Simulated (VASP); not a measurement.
# Ti3H in VASP: further runs

The runs below take Ti3H through relaxation of the atoms, with PBE.

Everything below comes from runs of VASP 6.6.1. Logs are shortened: lines on timing, memory, paths and dates and some standing lists are left out, and cuts for length are marked.

**1. The cell of the first run**

The cell holds a slab with vacuum, 4 atoms: a = 2.908 Å, b = 2.908 Å, c = 19.994 Å, α = 90.00°, β = 90.00°, γ = 120.00°.

**2. Relaxation of the atoms, PBE**

Input file INCAR:

```
PREC = Accurate
ENCUT = 520
EDIFF = 1E-7
ISMEAR = 0
SIGMA = 0.1
LREAL = False
LASPH = True
NELM = 60
ALGO = Normal
ISIF = 2
LWAVE = False
LCHARG = False
LDIPOL = True
IDIPOL = 3
DIPOL = 0.5 0.5 0.359
GGA = PE
IBRION = 2
NSW = 36
EDIFFG = -0.025
```

Input file KPOINTS:

```
regular mesh
0
Gamma
  9 9 1
```

Input file POSCAR:

```
Ti3H
1.0
    2.9075446931      0.0000000000      0.0000000000
   -1.4537723466      2.5180075669      0.0000000000
    0.0000000000      0.0000000000     19.9935258482
Ti H
3 1
Selective dynamics
Direct
    0.6666666667      0.3333333333      0.2000647625  F F F
    0.3333333333      0.6666666667      0.3124429306  F F F
    0.0000000000      0.0000000000      0.4248138079  F F F
    0.0000000000      0.3333333333      0.4998054583  F F T
```

Potentials or basis: VASP PAW PBE potentials, release 64 (Ti_sv, H).

Launch:

```bash
> cat potpaw_PBE.64/Ti_sv/POTCAR potpaw_PBE.64/H/POTCAR > POTCAR
> mpirun -np 1 vasp_std > vasp.out
```

OUTCAR:

```text
PREC = Accurate
   ENCUT = 520
   EDIFF = 1E-7
   ISMEAR = 0
   LREAL = False
   LASPH = True
   NELM = 60
   ISIF = 2
   GGA = PE
   IBRION = 2
   NSW = 36
   EDIFFG = -0.025

 ion  position               nearest neighbor table
   1  0.667  0.333  0.200-   2 2.80   2 2.80   2 2.80
   2  0.333  0.667  0.312-   3 2.80   3 2.80   3 2.80   1 2.80   1 2.80   1 2.80
   3  0.000  0.000  0.425-   4 1.79   2 2.80   2 2.80   2 2.80
   4  0.000  0.333  0.500-   3 1.79

  LATTYP: Found a hexagonal cell.
 ALAT       =     2.9075446931
 C/A-ratio  =     6.8764294133

  Lattice vectors:

 A1 = (   2.9075446931,   0.0000000000,   0.0000000000)
 A2 = (  -1.4537723466,   2.5180075669,   0.0000000000)
 A3 = (   0.0000000000,   0.0000000000,  19.9935258482)

Analysis of symmetry for initial positions (statically):
=====================================================================
 Subroutine PRICEL returns:
 Original cell was already a primitive cell.

 Routine SETGRP: Setting up the symmetry group for a
 hexagonal supercell.

 Subroutine GETGRP returns: Found  1 space group operations
 (whereof  1 operations were pure point group operations)
 out of a pool of 24 trial point group operations.

The static configuration has the point symmetry C_1 .

Analysis of symmetry for dynamics (positions and initial velocities):
=====================================================================
 Subroutine PRICEL returns:
 Original cell was already a primitive cell.

 Routine SETGRP: Setting up the symmetry group for a
 hexagonal supercell.

 Subroutine GETGRP returns: Found  1 space group operations
 (whereof  1 operations were pure point group operations)
 out of a pool of 24 trial point group operations.

The dynamic configuration has the point symmetry C_1 .

Analysis of constrained symmetry for selective dynamics:
=====================================================================
 Subroutine PRICEL returns:
 Original cell was already a primitive cell.

 Routine SETGRP: Setting up the symmetry group for a
 hexagonal supercell.

 Subroutine GETGRP returns: Found  1 space group operations
 (whereof  1 operations were pure point group operations)
 out of a pool of 24 trial point group operations.

The constrained configuration has the point symmetry C_1 .

 Subroutine INISYM returns: Found  1 space group operations
 (whereof  1 operations are pure point group operations),
 and found     1 'primitive' translations

----------------------------------------------------------------------------------------

                                     Primitive cell

  volume of cell :     146.3770

  direct lattice vectors                    reciprocal lattice vectors
     2.907544693  0.000000000  0.000000000     0.343932804  0.198569697  0.000000000
    -1.453772347  2.518007567  0.000000000     0.000000000  0.397139394  0.000000000
     0.000000000  0.000000000 19.993525848     0.000000000  0.000000000  0.050016191

  length of vectors
     2.907544693  2.907544693 19.993525848     0.397139394  0.397139394  0.050016191

  position of ions in fractional coordinates (direct lattice)
     0.666666667  0.333333333  0.200064762
     0.333333333  0.666666667  0.312442931
     0.000000000  0.000000000  0.424813808
     1.000000000  0.333333333  0.499805458

  ion indices of the primitive-cell ions
   primitive index   ion index
                 1           1
                 2           2
                 3           3
                 4           4

----------------------------------------------------------------------------------------

 KPOINTS: regular mesh

Automatic generation of k-mesh.
 Grid dimensions read from file:
 generate k-points for:    9    9    1

 Generating k-lattice:

  Cartesian coordinates                     Fractional coordinates (reciprocal lattice)
     0.038214756  0.022063300  0.000000000     0.111111111 -0.000000000  0.000000000
     0.000000000  0.044126599  0.000000000     0.000000000  0.111111111  0.000000000
     0.000000000  0.000000000  0.050016191     0.000000000  0.000000000  1.000000000

  Length of vectors
     0.044126599  0.044126599  0.050016191

  Shift w.r.t. Gamma in fractional coordinates (k-lattice)
     0.000000000  0.000000000  0.000000000

 Subroutine IBZKPT returns following result:
 ===========================================

 Found     41 irreducible k-points:

 Following reciprocal coordinates:
            Coordinates               Weight
  0.000000  0.000000  0.000000      1.000000
  0.111111  0.000000  0.000000      2.000000
  0.000000  0.111111  0.000000      2.000000
 -0.111111  0.111111  0.000000      2.000000
  0.222222 -0.000000  0.000000      2.000000
  0.000000  0.222222  0.000000      2.000000
[... 16 lines left out ...]
  0.333333  0.111111  0.000000      2.000000
 -0.111111  0.444444  0.000000      2.000000
 [... further k-points ...]
   k-points           NKPTS =     41   k-points in BZ     NKDIM =     41   number of bands    NBANDS=     22
   number of dos      NEDOS =    301   number of ions     NIONS =      4
   total plane-waves  NPLWV =  86400
   dimension x,y,z NGX =    24 NGY =   24 NGZ =  150
   dimension x,y,z NGXF=    48 NGYF=   48 NGZF=  300
   ions per type =               3   1
   NGX,Y,Z   is equivalent  to a cutoff of  13.72, 13.72, 12.47 a.u.
   NGXF,Y,Z  is equivalent  to a cutoff of  27.45, 27.45, 24.94 a.u.
 SYSTEM =  unknown system
   PREC   = accura    normal or accurate (medium, high low for compatibility)
   ISTART =      0    job   : 0-new  1-cont  2-samecut
   ICHARG =      2    charge: 1-file 2-atom 10-const
   ISPIN  =      1    spin polarized calculation?
   LNONCOLLINEAR =      F non collinear calculations
   LSORBIT =      F    spin-orbit coupling
   LASPH  =      T    aspherical Exc in radial PAW
   ENCUT  =  520.0 eV  38.22 Ry    6.18 a.u.   5.41  5.41 37.17*2*pi/ulx,y,z
   NELM   =     60;   NELMIN=  2; NELMDL= -5     # of ELM steps
   EDIFF  = 0.1E-06   stopping-criterion for ELM
   LREAL  =      F    real-space projection
   EDIFFG = -.3E-01   stopping-criterion for IOM
   NSW    =     36    number of steps for IOM
   IBRION =      2    ionic relax: 0-MD 1-quasi-New 2-CG
   NFREE  =      1    steps in history (QN), initial steepest desc. (CG)
   ISIF   =      2    stress and relaxation
   ISYM   =      2    0-nonsym 1-usesym 2-fastsym
   POTIM  = 0.5000    time-step for ionic-motion
   TEBEG  =    0.0;   TEEND  =   0.0 temperature during run
   PSTRESS=    0.0 pullay stress
   NELECT =      37.0000    total number of electrons
   NUPDOWN=      -1.0000    fix difference up-down
   EMIN   =  10.00;   EMAX   =-10.00  energy-range for DOS
   EFERMI =   0.00;   METHOD = LEGACY
   ISMEAR =     0;   SIGMA  =   0.10  broadening in eV -4-tet -1-fermi 0-gaus
   EFERMI_NEDOS =   21; number of points for ismear=-14 and -15
   IALGO  =     38    algorithm
   IMIX   =      4    mixing-type and parameters
     AMIX     =   0.40;   BMIX     =  1.00
     AMIX_MAG =   1.60;   BMIX_MAG =  1.00
  volume/ion in A,a.u.               =      36.59       246.95
  Fermi-wavevector in a.u.,A,eV,Ry     =   1.035105  1.956065 14.577862  1.071443
  Thomas-Fermi vector in A             =   2.169432
   LORBIT       =      0    0 simple, 1 ext, 2 COOP (PROOUT), +10 PAW based schemes
   GGA     = PE    functional components
   LHFCALC =     F    Hartree Fock is set to
   AEXX    =    0.0000 exact exchange contribution
   IVDW    =     0    specifies the selected vdW correction
   LEPSILON=     F    determine dielectric tensor
   LRPA    =     F    only Hartree local field effects (RPA)
 conjugate gradient relaxation of ions
 non-spin polarized calculation
 Gauss-broadening in eV      SIGMA  =   0.10
  energy-cutoff  :      520.00
  volume of cell :      146.38
 maximum number of plane-waves:      4011
 NGX is ok and might be reduce to    24

 dipolmoment           0.000000      0.000000     -0.153966 electrons x Angstroem

--------------------------------------- Ionic step        1  -------------------------------------------

 number of electron      36.9999993 magnetization

 Free energy of the ion-electron system (eV)
  ---------------------------------------------------
  ext. energy  EPLUGINS =         0.00000000
  ---------------------------------------------------
  free energy    TOTEN  =       -25.35032966 eV

  energy without entropy =      -25.32771942  energy(sigma->0) =      -25.33902454

------------------------ aborting loop because EDIFF is reached ----------------------------------------

  FORCE on cell =-STRESS in cart. coord.  units (eV):
  Direction    XX          YY          ZZ          XY          YZ          ZX
  --------------------------------------------------------------------------------------
  -------------------------------------------------------------------------------------
  Total       -0.4167181     -0.3140947     -0.0079129     -0.3492638      1.3892736     -0.9347881
  in kB       -4.5612108     -3.4379409     -0.0866110     -3.8228855     15.2063695    -10.2317741
  external PRESSURE =      -2.6952543 kB  Pullay stress =       0.0000000 kB
[... 61 lines left out ...]
  energy  without entropy=      -25.3316347648  energy(sigma->0) =      -25.34293371

--------------------------------------- Ionic step        3  -------------------------------------------

 number of electron      36.9999993 magnetization

 dipolmoment           0.000000      0.000000      0.036626 electrons x Angstroem

 Free energy of the ion-electron system (eV)
  ---------------------------------------------------
  ext. energy  EPLUGINS =         0.00000000
  ---------------------------------------------------
  free energy    TOTEN  =       -25.35759076 eV

  energy without entropy =      -25.33501705  energy(sigma->0) =      -25.34630391

 E-fermi :  -0.0686     XC(G=0):  -5.1815

 val. band max:       -0.1648127695   @ k =   0.0000   0.0000   0.0000
 cond. band min:      -0.0613997574   @ k =   0.3333  -0.1111   0.0000
 fundamental gap:      0.1034130121
 Fermi energy:        -0.0686127930

 k-point     1 :       0.0000    0.0000    0.0000
  band No.  band energies     occupation
      1     -56.9528      2.00000
      2     -56.9108      2.00000
      3     -56.6181      2.00000
      4     -33.4072      2.00000
      5     -33.2125      2.00000
      6     -32.9552      2.00000
[... 574 lines left out ...]
      6     -33.2739      2.00000
[... 14 lines left out ...]
     21       0.6849      0.00000
     22       0.9225      0.00000

 [... further k-points ...]

------------------------ aborting loop because EDIFF is reached ----------------------------------------

 vacuum level on the upper side and lower side of the slab       (xc-potential included)         0.285        -0.650

  FORCE on cell =-STRESS in cart. coord.  units (eV):
  Direction    XX          YY          ZZ          XY          YZ          ZX
  --------------------------------------------------------------------------------------
  -------------------------------------------------------------------------------------
  Total       -0.3773988     -0.1914743      0.4747040     -0.4315213      1.5772850     -1.0479946
  in kB       -4.1308387     -2.0957919      5.1958987     -4.7232396     17.2642591    -11.4708822
  external PRESSURE =      -0.3435773 kB  Pullay stress =       0.0000000 kB

 VOLUME and BASIS-vectors are now :
 -----------------------------------------------------------------------------
  energy-cutoff  :      520.00
  volume of cell :      146.38
      direct lattice vectors                 reciprocal lattice vectors
     2.907544693  0.000000000  0.000000000     0.343932804  0.198569697  0.000000000
    -1.453772347  2.518007567  0.000000000     0.000000000  0.397139394  0.000000000
     0.000000000  0.000000000 19.993525848     0.000000000  0.000000000  0.050016191
[... 10 lines left out ...]
  FREE ENERGIE OF THE ION-ELECTRON SYSTEM (eV)
  ---------------------------------------------------
  free  energy   TOTEN  =       -25.3575907617 eV

  energy  without entropy=      -25.3350170493  energy(sigma->0) =      -25.34630391

 reached required accuracy - stopping structural energy minimisation

 vacuum level on the upper side and lower side of the slab         5.223         4.261
```

It took 3.8 min on 1 thread of Intel Xeon 6975P-C (Granite Rapids), shared host; peak memory 0.35 GiB.

Results:

| Item | Value |
| --- | --- |
| Free energy | -25.3576 eV |
| Energy gained by relaxing | 1.8 meV/atom |
| Ionic steps | 3 |
| Band gap on the k mesh | zero (an odd number of electrons rules out a gap without spin polarisation) |

Step by step:
```tsv
step	energy change (eV)	largest force on free atoms (eV/Å)	pressure (GPa)
1	0.0000	0.3093	-0.27
2	-0.0039	0.2132	-0.20
3	-0.0073	0.0132	-0.03
```

Final structure:
```cif
data_structure
_symmetry_space_group_name_H-M 'P 1'
_symmetry_Int_Tables_number 1
_cell_length_a 2.9075
_cell_length_b 2.9075
_cell_length_c 19.9935
_cell_angle_alpha 90.000
_cell_angle_beta 90.000
_cell_angle_gamma 120.000
_cell_volume 146.38
loop_
_atom_site_label
_atom_site_type_symbol
_atom_site_fract_x
_atom_site_fract_y
_atom_site_fract_z
_atom_site_occupancy
Ti1 Ti 0.66667 0.33333 0.20006 1
Ti2 Ti 0.33333 0.66667 0.31244 1
Ti3 Ti 0.00000 0.00000 0.42481 1
H1 H 0.00000 0.33333 0.49740 1
```

**3. Relaxation of the atoms, PBE**

Input file INCAR:

```
SYSTEM = Ti3H
ALGO = Normal ; DIPOL = 0.5 0.5 0.362
EDIFF = 1E-6 ; EDIFFG = -0.025
ENCUT = 520 ; GGA = PE
IBRION = 2 ; IDIPOL = 3
ISIF = 2 ; ISMEAR = 0
LASPH = .TRUE. ; LCHARG = .FALSE.
LDIPOL = .TRUE. ; LREAL = .FALSE.
LWAVE = .FALSE. ; NELM = 60
NSW = 36 ; PREC = Accurate
SIGMA = 0.1
```

Input file KPOINTS:

```
k-points
0
G
  9 9 1
  0 0 0
```

Edit POSCAR of step 2 so:

```diff
@@ -12,2 +12,2 @@
     0.0000000000      0.0000000000      0.4248138079  F F F
-    0.0000000000      0.3333333333      0.4998054583  F F T
+    0.0000000000      0.1666666667      0.5098086964  F F T
```

Potentials or basis: VASP PAW PBE potentials, release 64 (Ti_sv, H).

Launch:

```bash
> cat potpaw_PBE.64/Ti_sv/POTCAR potpaw_PBE.64/H/POTCAR > POTCAR
> mpirun -np 1 vasp_std > vasp.out
```

OUTCAR:

```text
SYSTEM = Ti3H
   EDIFF = 1E-6
   EDIFFG = -0.025
   ENCUT = 520
   GGA = PE
   IBRION = 2
   ISIF = 2
   ISMEAR = 0
   LASPH = .TRUE.
   LREAL = .FALSE.
   NELM = 60
   NSW = 36
   PREC = Accurate

 ion  position               nearest neighbor table
   1  0.667  0.333  0.200-   2 2.80   2 2.80   2 2.80
   2  0.333  0.667  0.312-   3 2.80   3 2.80   3 2.80   1 2.80   1 2.80   1 2.80
   3  0.000  0.000  0.425-   4 1.77   2 2.80   2 2.80   2 2.80
   4  0.000  0.167  0.510-   3 1.77

  LATTYP: Found a hexagonal cell.
 ALAT       =     2.9075446931
 C/A-ratio  =     6.8764294133

  Lattice vectors:

 A1 = (   2.9075446931,   0.0000000000,   0.0000000000)
 A2 = (  -1.4537723466,   2.5180075669,   0.0000000000)
 A3 = (   0.0000000000,   0.0000000000,  19.9935258482)

Analysis of symmetry for initial positions (statically):
=====================================================================
 Subroutine PRICEL returns:
 Original cell was already a primitive cell.

 Routine SETGRP: Setting up the symmetry group for a
 hexagonal supercell.

 Subroutine GETGRP returns: Found  1 space group operations
[... 194 lines left out ...]
  -------------------------------------------------------------------------------------
  Total       -0.1637069     -0.1157225      0.4288036     -0.2090163      1.2672902     -0.7980358
  in kB       -1.7918632     -1.2666467      4.6934927     -2.2877990     13.8711941     -8.7349443
  external PRESSURE =       0.5449943 kB  Pullay stress =       0.0000000 kB
[... 63 lines left out ...]
--------------------------------------- Ionic step        3  -------------------------------------------

 number of electron      36.9999994 magnetization

 dipolmoment           0.000000      0.000000      0.068307 electrons x Angstroem

 Free energy of the ion-electron system (eV)
  ---------------------------------------------------
  ext. energy  EPLUGINS =         0.00000000
  ---------------------------------------------------
  free energy    TOTEN  =       -24.77438252 eV

  energy without entropy =      -24.74922437  energy(sigma->0) =      -24.76180344

 E-fermi :  -0.3369     XC(G=0):  -5.2144

 val. band max:       -0.4032778203   @ k =   0.3333   0.2222   0.0000
 cond. band min:      -0.3240616653   @ k =  -0.3333   0.3333   0.0000
 fundamental gap:      0.0792161551
 Fermi energy:        -0.3369431231

 k-point     1 :       0.0000    0.0000    0.0000
  band No.  band energies     occupation
      1     -57.2003      2.00000
      2     -57.1791      2.00000
      3     -56.9381      2.00000
      4     -33.6723      2.00000
      5     -33.4467      2.00000
      6     -33.1940      2.00000
[... 589 lines left out ...]
     21       0.3725      0.00000
     22       0.5778      0.00000

 [... further k-points ...]

------------------------ aborting loop because EDIFF is reached ----------------------------------------

 vacuum level on the upper side and lower side of the slab       (xc-potential included)         0.818        -0.824

  FORCE on cell =-STRESS in cart. coord.  units (eV):
  Direction    XX          YY          ZZ          XY          YZ          ZX
  --------------------------------------------------------------------------------------
  -------------------------------------------------------------------------------------
  Total       -0.1488352     -0.0907257      0.7692891     -0.2228518      1.3343413     -0.8349661
  in kB       -1.6290833     -0.9930427      8.4202962     -2.4392367     14.6051053     -9.1391672
  external PRESSURE =       1.9327234 kB  Pullay stress =       0.0000000 kB
[... 19 lines left out ...]
  FREE ENERGIE OF THE ION-ELECTRON SYSTEM (eV)
  ---------------------------------------------------
  free  energy   TOTEN  =       -24.7743825183 eV

  energy  without entropy=      -24.7492243677  energy(sigma->0) =      -24.76180344

 reached required accuracy - stopping structural energy minimisation

 vacuum level on the upper side and lower side of the slab         5.875         4.189
```

OSZICAR:

```text
N       E                     dE             d eps       ncg     rms          rms(c)
DAV:   1     0.406793489954E+03    0.40679E+03   -0.20654E+04  2108   0.166E+03
[... 37 lines left out ...]
DAV:   2    -0.247784181584E+02   -0.40114E-02   -0.34790E-02  2692   0.180E+00    0.453E-01
DAV:   3    -0.247744830614E+02    0.39351E-02   -0.32943E-02  2898   0.138E+00    0.918E-02
DAV:   4    -0.247744286754E+02    0.54386E-04   -0.17759E-03  2916   0.360E-01    0.620E-02
DAV:   5    -0.247744073423E+02    0.21333E-04   -0.56604E-04  2628   0.199E-01    0.338E-02
DAV:   6    -0.247743821238E+02    0.25218E-04   -0.18779E-04  2582   0.985E-02    0.730E-03
DAV:   7    -0.247743825767E+02   -0.45294E-06   -0.18544E-05  2550   0.541E-02    0.603E-03
DAV:   8    -0.247743825183E+02    0.58383E-07   -0.11161E-06  1518   0.135E-02
   3 F= -.24774383E+02 E0= -.24761803E+02  d E =-.212015E-02
```

CONTCAR:

```text
Ti3H
   1.00000000000000
     2.9075446931000002    0.0000000000000000    0.0000000000000000
    -1.4537723466000001    2.5180075669000002    0.0000000000000000
     0.0000000000000000    0.0000000000000000   19.9935258482000009
  Ti              H
     3     1
Selective dynamics
Direct
     0.6666666667000030    0.3333333332999970    0.2000647624999985   F   F   F
     0.3333333332999970    0.6666666667000030    0.3124429305999996   F   F   F
     0.0000000000000000    0.0000000000000000    0.4248138079000014   F   F   F
     0.0000000000000000    0.1666666667000030    0.5086270811634830   F   F   T

  0.00000000E+00  0.00000000E+00  0.00000000E+00
  0.00000000E+00  0.00000000E+00  0.00000000E+00
  0.00000000E+00  0.00000000E+00  0.00000000E+00
  0.00000000E+00  0.00000000E+00  0.00000000E+00
```

It took 2.9 min on 1 thread of Intel Xeon 6975P-C (Granite Rapids), shared host; peak memory 0.35 GiB.

Results:

```yaml
Free_energy: -24.7744 eV
Energy_gained_by_relaxing: 0.5 meV/atom
Ionic_steps: 3
Band_gap_on_the_k_mesh: zero (an odd number of electrons rules out a gap without spin polarisation)
```

Step by step:
```tsv
step	energy change (eV)	largest force on free atoms (eV/Å)	pressure (GPa)
1	0.0000	0.1839	0.05
2	-0.0013	0.1148	0.11
3	-0.0021	0.0060	0.19
```

Final structure:
```xyz
4
Lattice="2.9075 0.0000 0.0000 -1.4538 2.5180 0.0000 0.0000 0.0000 19.9935" Properties=species:S:1:pos:R:3 pbc="T T T"
Ti    1.4538    0.8393    4.0000
Ti    0.0000    1.6787    6.2468
Ti    0.0000    0.0000    8.4935
H    -0.2423    0.4197   10.1692
```

[end of part 1 of 2]

The gap in the log of VASP goes by the Fermi energy; the results here count the filled bands.